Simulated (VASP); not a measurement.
# As (R-3m) in VASP: settings compared

As is run at these levels: PBE, revPBE+D3(BJ), LDA; tasks: single point.

All numbers are computed with VASP 6.6.1; they aren't measurements. Logs are shortened: lines on timing, memory, paths and dates and some standing lists are left out, and cuts for length are marked.

### 1 The cell of the first run

Symmetry: R-3m, No. 166, trigonal system. Conventional cell: a = 3.762 Å, b = 3.762 Å, c = 10.542 Å, α = 90.00°, β = 90.00°, γ = 120.00°. Within 3.3 Å of As (site symmetry 3m) lie 6 As at 2.51 to 3.14 Å.

### 2 Single point, PBE

INCAR reads:

```
SYSTEM = As
PREC = Accurate
ENCUT = 600
EDIFF = 1E-6
ISMEAR = 0
SIGMA = 0.03
LREAL = .False.
LASPH = .True.
NELM = 120
ALGO = Normal
ISIF = 2
LWAVE = .False.
LCHARG = .False.
GGA = PE
NBANDS = 22
GGA_COMPAT = .False.
```

KPOINTS reads:

```
Automatic mesh
0
Gamma
  9 9 9
  0 0 0
```

POSCAR reads:

```
As
1.0
    1.8807968987      1.0858785957      3.5140619945
   -1.8807968987      1.0858785957      3.5140619945
    0.0000000000     -2.1717571915      3.5140619945
As
2
Direct
    0.2260000000      0.2260000000      0.2260000000
    0.7740000000      0.7740000000      0.7740000000
```

Potentials or basis: VASP PAW PBE potentials, release 64 (As_d).

Started as:

```
$ cat potpaw_PBE.64/As_d/POTCAR > POTCAR
$ mpirun -np 1 vasp_std > vasp.out
```

OUTCAR:

```text
SYSTEM = As
   PREC = Accurate
   ENCUT = 600
   EDIFF = 1E-6
   ISMEAR = 0
   LREAL = .False.
   LASPH = .True.
   NELM = 120
   ISIF = 2
   GGA = PE

 ion  position               nearest neighbor table
   1  0.226  0.226  0.226-   2 2.51   2 2.51   2 2.51
   2  0.774  0.774  0.774-   1 2.51   1 2.51   1 2.51

  LATTYP: Found a trigonal (rhomboedric) cell.
 ALAT       =     4.1310000000
 COS(alpha) =     0.5854247172

  Lattice vectors:

 A1 = (   1.8807968987,   1.0858785957,   3.5140619945)
 A2 = (  -1.8807968987,   1.0858785957,   3.5140619945)
 A3 = (   0.0000000000,  -2.1717571915,   3.5140619945)

Analysis of symmetry for initial positions (statically):
=====================================================================
 Subroutine PRICEL returns:
 Original cell was already a primitive cell.

 Routine SETGRP: Setting up the symmetry group for a
 trigonal (rhombohedral) supercell.

 Subroutine GETGRP returns: Found 12 space group operations
 (whereof 12 operations were pure point group operations)
 out of a pool of 12 trial point group operations.

The static configuration has the point symmetry D_3d.

Analysis of symmetry for dynamics (positions and initial velocities):
=====================================================================
 Subroutine PRICEL returns:
 Original cell was already a primitive cell.

 Routine SETGRP: Setting up the symmetry group for a
 trigonal (rhombohedral) supercell.

 Subroutine GETGRP returns: Found 12 space group operations
 (whereof 12 operations were pure point group operations)
 out of a pool of 12 trial point group operations.

The dynamic configuration has the point symmetry D_3d.

 Subroutine INISYM returns: Found 12 space group operations
 (whereof 12 operations are pure point group operations),
 and found     1 'primitive' translations

----------------------------------------------------------------------------------------

                                     Primitive cell

  volume of cell :      43.0610

  direct lattice vectors                    reciprocal lattice vectors
     1.880796899  1.085878596  3.514061995     0.265844760  0.153485544  0.094856987
    -1.880796899  1.085878596  3.514061995    -0.265844760  0.153485544  0.094856987
     0.000000000 -2.171757191  3.514061995     0.000000000 -0.306971087  0.094856987

  length of vectors
     4.131000000  4.131000000  4.131000000     0.321292852  0.321292852  0.321292852

  position of ions in fractional coordinates (direct lattice)
     0.226000000  0.226000000  0.226000000
     0.774000000  0.774000000  0.774000000

  ion indices of the primitive-cell ions
   primitive index   ion index
                 1           1
                 2           2

----------------------------------------------------------------------------------------

 KPOINTS: Automatic mesh

Automatic generation of k-mesh.
 Grid dimensions read from file:
 generate k-points for:    9    9    9

 Generating k-lattice:

  Cartesian coordinates                     Fractional coordinates (reciprocal lattice)
     0.029538307  0.017053949  0.010539665     0.111111111  0.000000000 -0.000000000
    -0.029538307  0.017053949  0.010539665     0.000000000  0.111111111 -0.000000000
     0.000000000 -0.034107899  0.010539665    -0.000000000 -0.000000000  0.111111111

  Length of vectors
     0.035699206  0.035699206  0.035699206

  Shift w.r.t. Gamma in fractional coordinates (k-lattice)
     0.000000000  0.000000000  0.000000000

 Subroutine IBZKPT returns following result:
 ===========================================

 Found     85 irreducible k-points:

 Following reciprocal coordinates:
            Coordinates               Weight
  0.000000  0.000000  0.000000      1.000000
  0.111111 -0.000000 -0.000000      6.000000
  0.222222 -0.000000 -0.000000      6.000000
  0.333333 -0.000000 -0.000000      6.000000
  0.444444 -0.000000 -0.000000      6.000000
  0.111111  0.111111 -0.000000      6.000000
[... 16 lines left out ...]
 -0.333333  0.333333  0.000000      6.000000
  0.444444  0.444444 -0.000000      6.000000
 [... further k-points ...]
   k-points           NKPTS =     85   k-points in BZ     NKDIM =     85   number of bands    NBANDS=     22
   number of dos      NEDOS =    301   number of ions     NIONS =      2
   total plane-waves  NPLWV =  46656
   dimension x,y,z NGX =    36 NGY =   36 NGZ =   36
   dimension x,y,z NGXF=    72 NGYF=   72 NGZF=   72
   ions per type =               2
   NGX,Y,Z   is equivalent  to a cutoff of  14.49, 14.49, 14.49 a.u.
   NGXF,Y,Z  is equivalent  to a cutoff of  28.98, 28.98, 28.98 a.u.
 SYSTEM =  As
   PREC   = accura    normal or accurate (medium, high low for compatibility)
   ISTART =      0    job   : 0-new  1-cont  2-samecut
   ICHARG =      2    charge: 1-file 2-atom 10-const
   ISPIN  =      1    spin polarized calculation?
   LNONCOLLINEAR =      F non collinear calculations
   LSORBIT =      F    spin-orbit coupling
   LASPH  =      T    aspherical Exc in radial PAW
   ENCUT  =  600.0 eV  44.10 Ry    6.64 a.u.   8.25  8.25  8.25*2*pi/ulx,y,z
   NELM   =    120;   NELMIN=  2; NELMDL= -5     # of ELM steps
   EDIFF  = 0.1E-05   stopping-criterion for ELM
   LREAL  =      F    real-space projection
   EDIFFG = 0.1E-04   stopping-criterion for IOM
   NSW    =      0    number of steps for IOM
   IBRION =     -1    ionic relax: 0-MD 1-quasi-New 2-CG
   NFREE  =      0    steps in history (QN), initial steepest desc. (CG)
   ISIF   =      2    stress and relaxation
   ISYM   =      2    0-nonsym 1-usesym 2-fastsym
   POTIM  = 0.5000    time-step for ionic-motion
   TEBEG  =    0.0;   TEEND  =   0.0 temperature during run
   PSTRESS=    0.0 pullay stress
   NELECT =      30.0000    total number of electrons
   NUPDOWN=      -1.0000    fix difference up-down
   EMIN   =  10.00;   EMAX   =-10.00  energy-range for DOS
   EFERMI =   0.00;   METHOD = LEGACY
   ISMEAR =     0;   SIGMA  =   0.03  broadening in eV -4-tet -1-fermi 0-gaus
   EFERMI_NEDOS =   21; number of points for ismear=-14 and -15
   IALGO  =     38    algorithm
   IMIX   =      4    mixing-type and parameters
     AMIX     =   0.40;   BMIX     =  1.00
     AMIX_MAG =   1.60;   BMIX_MAG =  1.00
  volume/ion in A,a.u.               =      21.53       145.29
  Fermi-wavevector in a.u.,A,eV,Ry     =   1.451289  2.742539 28.657140  2.106240
  Thomas-Fermi vector in A             =   2.568803
   LORBIT       =      0    0 simple, 1 ext, 2 COOP (PROOUT), +10 PAW based schemes
   GGA     = PE    functional components
   LHFCALC =     F    Hartree Fock is set to
   AEXX    =    0.0000 exact exchange contribution
   IVDW    =     0    specifies the selected vdW correction
   LEPSILON=     F    determine dielectric tensor
   LRPA    =     F    only Hartree local field effects (RPA)
 non-spin polarized calculation
 Gauss-broadening in eV      SIGMA  =   0.03
  energy-cutoff  :      600.00
  volume of cell :       43.06
 maximum number of plane-waves:      1461
 NGX is ok and might be reduce to    36
   NGX = 17   NGY = 17   NGZ = 17

 number of electron      30.0000004 magnetization

 Free energy of the ion-electron system (eV)
  ---------------------------------------------------
  ext. energy  EPLUGINS =         0.00000000
  ---------------------------------------------------
  free energy    TOTEN  =        -9.34057467 eV

  energy without entropy =       -9.34053581  energy(sigma->0) =       -9.34055524

 E-fermi :   3.7920     XC(G=0): -10.6537

 val. band max:        3.7493163708   @ k =   0.3333   0.2222   0.2222
 cond. band min:       3.8342127547   @ k =   0.4444   0.3333   0.3333
 fundamental gap:      0.0848963838
 Fermi energy:         3.7919706262

 k-point     1 :       0.0000    0.0000    0.0000
  band No.  band energies     occupation
      1     -32.5000      2.00000
      2     -32.5000      2.00000
      3     -32.4540      2.00000
      4     -32.4540      2.00000
      5     -32.4195      2.00000
      6     -32.3830      2.00000
[... 14 lines left out ...]
     21      11.2245      0.00000
     22      12.6819      0.00000

 k-point     2 :       0.1111   -0.0000   -0.0000
  band No.  band energies     occupation
      1     -32.4988      2.00000
      2     -32.4964      2.00000
      3     -32.4527      2.00000
      4     -32.4513      2.00000
      5     -32.4187      2.00000
      6     -32.3848      2.00000
[... 14 lines left out ...]
     21      10.5834      0.00000
     22      13.6236      0.00000

 k-point     3 :       0.2222   -0.0000   -0.0000
  band No.  band energies     occupation
      1     -32.4955      2.00000
      2     -32.4863      2.00000
      3     -32.4491      2.00000
      4     -32.4437      2.00000
      5     -32.4163      2.00000
      6     -32.3899      2.00000
[... 14 lines left out ...]
     21      11.2256      0.00000
     22      15.5687      0.00000

 k-point     4 :       0.3333   -0.0000   -0.0000
  band No.  band energies     occupation
      1     -32.4913      2.00000
      2     -32.4720      2.00000
      3     -32.4441      2.00000
      4     -32.4329      2.00000
      5     -32.4127      2.00000
      6     -32.3978      2.00000
[... 14 lines left out ...]
     21      12.8206      0.00000
     22      16.1198      0.00000

 k-point     5 :       0.4444   -0.0000   -0.0000
  band No.  band energies     occupation
      1     -32.4883      2.00000
      2     -32.4601      2.00000
      3     -32.4375      2.00000
      4     -32.4217      2.00000
      5     -32.4129      2.00000
      6     -32.4070      2.00000
[... 14 lines left out ...]
     21      14.3861      0.00000
     22      15.0169      0.00000

 k-point     6 :       0.1111    0.1111   -0.0000
  band No.  band energies     occupation
      1     -32.4998      2.00000
      2     -32.4946      2.00000
      3     -32.4529      2.00000
      4     -32.4508      2.00000
      5     -32.4185      2.00000
      6     -32.3853      2.00000
[... 14 lines left out ...]
     21      11.1339      0.00000
     22      13.1054      0.00000

 k-point     7 :       0.2222    0.1111   -0.0000
  band No.  band energies     occupation
      1     -32.4979      2.00000
      2     -32.4871      2.00000
      3     -32.4501      2.00000
      4     -32.4460      2.00000
      5     -32.4167      2.00000
      6     -32.3893      2.00000
[... 324 lines left out ...]
      6     -32.4001      2.00000
[... 14 lines left out ...]
     21      13.7627      0.00000
     22      15.3755      0.00000

 k-point    21 :       0.4444    0.3333   -0.0000
  band No.  band energies     occupation
      1     -32.4975      2.00000
      2     -32.4606      2.00000
      3     -32.4408      2.00000
      4     -32.4273      2.00000
      5     -32.4084      2.00000
      6     -32.4066      2.00000
[... 14 lines left out ...]
     21      15.1093      0.00000
     22      15.7389      0.00000

 k-point    22 :      -0.4444    0.3333    0.0000
  band No.  band energies     occupation
      1     -32.4961      2.00000
      2     -32.4489      2.00000
      3     -32.4348      2.00000
      4     -32.4264      2.00000
      5     -32.4159      2.00000
      6     -32.4105      2.00000
[... 14 lines left out ...]
     21      14.9545      0.00000
     22      16.8867      0.00000

 k-point    23 :      -0.3333    0.3333    0.0000
  band No.  band energies     occupation
      1     -32.4949      2.00000
      2     -32.4346      2.00000
      3     -32.4296      2.00000
      4     -32.4278      2.00000
      5     -32.4255      2.00000
      6     -32.4200      2.00000
[... 14 lines left out ...]
     21      13.9853      0.00000
     22      16.5420      0.00000

 k-point    24 :       0.4444    0.4444   -0.0000
  band No.  band energies     occupation
      1     -32.4980      2.00000
      2     -32.4618      2.00000
      3     -32.4387      2.00000
      4     -32.4207      2.00000
      5     -32.4096      2.00000
      6     -32.4076      2.00000
[... 14 lines left out ...]
     21      15.3077      0.00000
     22      16.6761      0.00000

 [... further k-points ...]
[... 5 lines left out ...]
  --------------------------------------------------------------------------------------
  -------------------------------------------------------------------------------------
  Total        1.0509616      1.0509616      0.9219762      0.0000000     -0.0000000      0.0000000
  in kB       39.1033163     39.1033163     34.3041332      0.0000000     -0.0000000      0.0000000
  external PRESSURE =      37.5035886 kB  Pullay stress =       0.0000000 kB

 VOLUME and BASIS-vectors are now :
 -----------------------------------------------------------------------------
  energy-cutoff  :      600.00
  volume of cell :       43.06
      direct lattice vectors                 reciprocal lattice vectors
     1.880796899  1.085878596  3.514061995     0.265844760  0.153485544  0.094856987
    -1.880796899  1.085878596  3.514061995    -0.265844760  0.153485544  0.094856987
     0.000000000 -2.171757191  3.514061995     0.000000000 -0.306971087  0.094856987

 POSITION                                       TOTAL-FORCE (eV/Angst)
 -----------------------------------------------------------------------------------
      0.00000     -0.00000      2.38253         0.000000     -0.000000      0.445017
      0.00000     -0.00000      8.15965         0.000000      0.000000     -0.445017
 -----------------------------------------------------------------------------------
    total drift:                               -0.000000      0.000000     -0.000000

  FREE ENERGIE OF THE ION-ELECTRON SYSTEM (eV)
  ---------------------------------------------------
  free  energy   TOTEN  =        -9.3405746732 eV

  energy  without entropy=       -9.3405358130  energy(sigma->0) =       -9.34055524
```

Run time: 76 s. Hardware: 1 thread of Intel Xeon Platinum 8259CL at 2.50GHz (Skylake/Cascade Lake), shared host; peak memory 0.24 GiB.

Results:

```
Free energy            : -9.3406 eV
Pressure               : 3.8 GPa
Largest force          : 0.445 eV/Å
Band gap on the k mesh : zero (band 15 reaches 3.83 eV, above the bottom of band 16 at 3.73 eV)
```

Forces in eV/Å, atoms in the order of the input:
```
As   0.000  0.000  0.445
As   0.000  0.000 -0.445
```

Stress tensor (GPa, compression positive):
```
3.91 0.00 0.00
0.00 3.91 0.00
0.00 0.00 3.43
```

### 3 Single point, PBE

This run uses another cell than the first one, of 22.39 Å³/atom, 1.040 times its volume.

INCAR reads:

```
SYSTEM = As
PREC     = Accurate       ! precision mode
ENCUT    = 600            ! plane-wave cutoff, eV
EDIFF    = 1E-6           ! SCF threshold, eV
ISMEAR   = -1             ! smearing method
SIGMA    = 0.05           ! smearing width, eV
LREAL    = .False.        ! projectors in reciprocal space
LASPH    = .True.         ! aspherical terms in the spheres
NELM     = 120            ! most SCF steps
ALGO     = Normal         ! electronic algorithm
ISIF     = 2              ! what is computed and relaxed
LWAVE    = .False.        ! write WAVECAR
LCHARG   = .False.        ! write CHGCAR
GGA      = PE             ! functional
NBANDS   = 22             ! bands
GGA_COMPAT= .False.
```

KPOINTS is that of step 2.

POSCAR reads:

```
As
1.0
    1.9055470646      1.1001681106      3.5603049553
   -1.9055470646      1.1001681106      3.5603049553
    0.0000000000     -2.2003362214      3.5603049553
As
2
Direct
    0.2260000000      0.2260000000      0.2260000000
    0.7740000000      0.7740000000      0.7740000000
```

Potentials or basis: VASP PAW PBE potentials, release 64 (As_d).

Started as:

```
$ cat potpaw_PBE.64/As_d/POTCAR > POTCAR
$ mpirun -np 1 vasp_std > vasp.out
```

OUTCAR:

```text
SYSTEM = As
   PREC = Accurate
   ENCUT = 600
   EDIFF = 1E-6
   ISMEAR = -1
   LREAL = .False.
   LASPH = .True.
   NELM = 120
   ISIF = 2
   GGA = PE

 ion  position               nearest neighbor table
   1  0.226  0.226  0.226-   2 2.54   2 2.54   2 2.54
   2  0.774  0.774  0.774-   1 2.54   1 2.54   1 2.54

  LATTYP: Found a trigonal (rhomboedric) cell.
 ALAT       =     4.1853614971
 COS(alpha) =     0.5854247172

  Lattice vectors:

 A1 = (   1.9055470646,   1.1001681106,   3.5603049553)
 A2 = (  -1.9055470646,   1.1001681106,   3.5603049553)
 A3 = (   0.0000000000,  -2.2003362214,   3.5603049553)

Analysis of symmetry for initial positions (statically):
=====================================================================
 Subroutine PRICEL returns:
 Original cell was already a primitive cell.

 Routine SETGRP: Setting up the symmetry group for a
 trigonal (rhombohedral) supercell.

 Subroutine GETGRP returns: Found 12 space group operations
 (whereof 12 operations were pure point group operations)
 out of a pool of 12 trial point group operations.

The static configuration has the point symmetry D_3d.
[... 152 lines left out ...]

 Free energy of the ion-electron system (eV)
  ---------------------------------------------------
  ext. energy  EPLUGINS =         0.00000000
  ---------------------------------------------------
  free energy    TOTEN  =        -9.36575492 eV

  energy without entropy =       -9.36436660  energy(sigma->0) =       -9.36506076

 E-fermi :   3.4053     XC(G=0): -10.4574

 val. band max:        3.3428815979   @ k =   0.4444  -0.0000   0.0000
 cond. band min:       3.4423813289   @ k =   0.4444   0.3333   0.3333
 fundamental gap:      0.0994997310
 Fermi energy:         3.4052557988

 k-point     1 :       0.0000    0.0000    0.0000
  band No.  band energies     occupation
      1     -32.8053      2.00000
      2     -32.8053      2.00000
      3     -32.7651      2.00000
      4     -32.7651      2.00000
      5     -32.7323      2.00000
      6     -32.7025      2.00000
[... 589 lines left out ...]
     21      14.6596      0.00000
     22      15.9993      0.00000

 [... further k-points ...]
[... 5 lines left out ...]
  --------------------------------------------------------------------------------------
  -------------------------------------------------------------------------------------
  Total        0.1793965      0.1793965      0.2937719      0.0000000     -0.0000000      0.0000000
  in kB        6.4181144      6.4181144     10.5100221      0.0000000     -0.0000000      0.0000000
  external PRESSURE =       7.7820836 kB  Pullay stress =       0.0000000 kB

 VOLUME and BASIS-vectors are now :
 -----------------------------------------------------------------------------
  energy-cutoff  :      600.00
  volume of cell :       44.78
      direct lattice vectors                 reciprocal lattice vectors
     1.905547065  1.100168111  3.560304955     0.262391840  0.151491999  0.093624939
    -1.905547065  1.100168111  3.560304955    -0.262391840  0.151491999  0.093624939
     0.000000000 -2.200336221  3.560304955     0.000000000 -0.302983999  0.093624939

 POSITION                                       TOTAL-FORCE (eV/Angst)
 -----------------------------------------------------------------------------------
      0.00000     -0.00000      2.41389         0.000000     -0.000000      0.184542
      0.00000     -0.00000      8.26703         0.000000      0.000000     -0.184542
 -----------------------------------------------------------------------------------
    total drift:                               -0.000000      0.000000     -0.000000

  FREE ENERGIE OF THE ION-ELECTRON SYSTEM (eV)
  ---------------------------------------------------
  free  energy   TOTEN  =        -9.3657549230 eV

  energy  without entropy=       -9.3643666032  energy(sigma->0) =       -9.36506076
```

OSZICAR:

```text
N       E                     dE             d eps       ncg     rms          rms(c)
DAV:   1     0.212168434766E+03    0.21217E+03   -0.14482E+04  4958   0.702E+03
DAV:   2     0.219451300126E+02   -0.19022E+03   -0.18113E+03  3818   0.954E+02
DAV:   3    -0.774714226468E+01   -0.29692E+02   -0.28984E+02  4106   0.154E+02
DAV:   4    -0.935104580447E+01   -0.16039E+01   -0.16000E+01  4420   0.411E+01
DAV:   5    -0.938434648968E+01   -0.33301E-01   -0.33299E-01  4202   0.733E+00    0.375E+00
DAV:   6    -0.937191864870E+01    0.12428E-01   -0.10850E-02  4964   0.126E+00    0.222E+00
DAV:   7    -0.936544617525E+01    0.64725E-02   -0.11928E-02  5130   0.114E+00    0.105E-01
DAV:   8    -0.936569982114E+01   -0.25365E-03   -0.11087E-03  4346   0.391E-01    0.399E-02
DAV:   9    -0.936575401859E+01   -0.54197E-04   -0.87334E-05  4816   0.703E-02    0.874E-03
DAV:  10    -0.936575492298E+01   -0.90439E-06   -0.66624E-06  3848   0.238E-02
   1 F= -.93657549E+01 E0= -.93650608E+01  d E =-.138832E-02
```

Wall time 71 s (1 thread of Intel Xeon Platinum 8259CL at 2.50GHz (Skylake/Cascade Lake), shared host); peak memory 0.24 GiB.

What came out:

```yaml
Free_energy: -9.3658 eV
Pressure: 0.8 GPa
Largest_force: 0.185 eV/Å
Band_gap_on_the_k_mesh: zero (band 15 reaches 3.44 eV, above the bottom of band 16 at 3.34 eV)
```

Forces in eV/Å, atoms in the order of the input:
```
As   0.000  0.000  0.185
As   0.000  0.000 -0.185
```

(Continued in part 2 of 3.)
